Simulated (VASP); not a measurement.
A run of VASP 6.6.1 is set up as follows.

INCAR

```
PREC = Accurate
ENCUT = 520
EDIFF = 1E-8
ISMEAR = -1
SIGMA = 0.05
LREAL = F
LASPH = T
NELM = 100
ALGO = Normal
ISIF = 2
LWAVE = F
LCHARG = F
GGA = CA
LEFG = T
NBANDS = 14
```

The input KPOINTS:

```
regular mesh
0
Gamma
  8 8 8
```

Contents of POSCAR:

```
I
1.0
    0.0000000000      3.4897660234      3.4897660234
    3.4897660234      0.0000000000      3.4897660234
    3.4897660234      3.4897660234      0.0000000000
I
2
Direct
   -0.1925000000     -0.1025000000     -0.1025000000
    0.1925000000      0.1025000000      0.1025000000
```

Potentials or basis: VASP PAW LDA potentials, release 64 (I).

Command:

```bash
$ cat potpaw_LDA.64/I/POTCAR > POTCAR
$ mpirun -np 1 vasp_std > vasp.out
```

Question: Estimate the largest force.

Answer: 2.063 eV/Å.

Question: What does it give for the pressure?

Answer: 12.0 GPa.

Question: Predict the band gap on the k mesh.

Answer: Zero (bands 7 and 8 overlap by 0.34 eV).

Electric field gradients, principal values (V/Å²):
```
atom     least    middle  greatest (by size)
 1 I  -548.421  -548.421            1096.842
 2 I  -548.421  -548.421            1096.842
```

Caveat: the cell differs from its parent crystal (shortest bond scaled by 0.82); the cell stands under pressure; without QUAD_EFG the Cq values of the log hold for a quadrupole moment of 1 mb, not for the nuclei; spin-orbit coupling is left out, which moves the levels of the heavy elements; forces of over 1 eV/Å act on the atoms, so gaps and moduli don't describe the material at rest.

Timing: the VASP run behind this (2 atoms in its input) took 48 s of wall time on one MPI rank of Intel Xeon 8481C. The host was shared with other jobs.
